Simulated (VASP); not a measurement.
# MgSe: equation of state with PBEsol

MgSe:

```
CELL_PARAMETERS angstrom
0.00000 2.72550 2.72550
2.72550 0.00000 2.72550
2.72550 2.72550 0.00000
ATOMIC_POSITIONS crystal
Se 0.50000 0.50000 0.50000
Mg 0.00000 0.00000 0.00000
```

```json
{
 "Program": "VASP 6.6.1",
 "Task": "equation of state",
 "Functional": "PBEsol",
 "Potentials or basis": "VASP PAW PBE potentials, release 64 (Se, Mg)",
 "Cutoff": "600 eV",
 "k mesh": "11 × 11 × 11",
 "Occupations": "gaussian, width 0.03 eV",
 "Spin": "no spin polarisation"
}
```

```
Equilibrium volume                      : 20.22 Å³/atom
Bulk modulus                            : 65 GPa
Pressure derivative of the bulk modulus : 4.1
```

Energy against volume, from the lowest point:
```tsv
volume (Å³/atom)	energy (meV/atom)
18.424	37.96
19.031	15.69
19.639	3.52
20.246	0.00
20.853	3.89
21.461	14.13
22.068	29.81
```

It took 60 s on 1 thread of Intel(R) Xeon(R) 6975P-C (Granite Rapids), on a shared host, peak memory 0.19 GiB.

Caveat: the PAW data sets were made with another functional, which shifts forces and pressure a little.
